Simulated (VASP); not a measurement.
A run of VASP 6.6.1 is set up as follows.

The input INCAR:

```
ALGO = Normal
EDIFF = 1E-6
ENCUT = 400
GGA = PE
GGA_COMPAT = False
ISIF = 2
ISMEAR = -1
ISPIN = 2
IVDW = 12
LASPH = True
LCHARG = True
LELF = True
LORBIT = 11
LREAL = False
LVHAR = True
LWAVE = False
MAGMOM = 0 0 0 0 0 0 0 0 0 0 0.12 0 0 0 0 0 0.44
NBANDS = 82
NELM = 200
PREC = Accurate
SIGMA = 0.002
```

KPOINTS

```
k-points
0
Gamma
  1 1 1
```

POSCAR

```
Cs8HCl8
1.0
    8.2873970000      0.0000000000      0.0000000000
    0.0000000000      8.2873970000      0.0000000000
    0.0000000000      0.0000000000      8.2873970000
Cs Cl H
8 8 1
Direct
    0.0325675239      0.0094480812     -0.0128991045
    0.0184376349      0.0383111850      0.4924948087
    0.0152038089      0.4664914689      0.0497140417
   -0.0094118817      0.5611532789      0.5315420511
    0.4949805108     -0.0518618814     -0.0029321631
    0.4799215001      0.0368511367      0.5017256926
    0.5587761754      0.5134060791      0.0078915008
    0.4969594192      0.4531459034      0.4676498544
    0.2477979515      0.2445399925      0.2421387560
    0.2708932612      0.1833627616      0.7748995251
    0.2439607998      0.7310015437      0.1774863688
    0.2456380453      0.6247679458      0.7704469811
    0.7427181297      0.2395082557      0.1897580145
    0.7423682008      0.2848180195      0.7038277519
    0.7549053098      0.8156722792      0.3409031811
    0.7110314614      0.7683112080      0.7544950483
    0.2947004952      0.7804621885      0.4425515032
```

Potentials or basis: VASP PAW PBE potentials, release 64 (Cs_sv, Cl, H).

Run with:

```bash
$ cat potpaw_PBE.64/Cs_sv/POTCAR potpaw_PBE.64/Cl/POTCAR potpaw_PBE.64/H/POTCAR > POTCAR
$ mpirun -np 1 vasp_gam > vasp.out
```

(1) Predict the pressure.

(2) Predict the site moments.

Results:

(1) 3.1 GPa.

(2) Cs +0.00, +0.01, +0.02 (each value once); Cl -0.00, +0.00, +0.13, +0.02 (each value once); H +0.31 μB.

Caveat: the k points lie up to 0.76 Å⁻¹ apart.

Time and hardware: the PBE+D3(BJ) single point behind this (17 atoms in its input) took 2.2 min of wall time on one MPI rank of Intel Xeon (Emerald Rapids). The host was shared, so the time is rough.
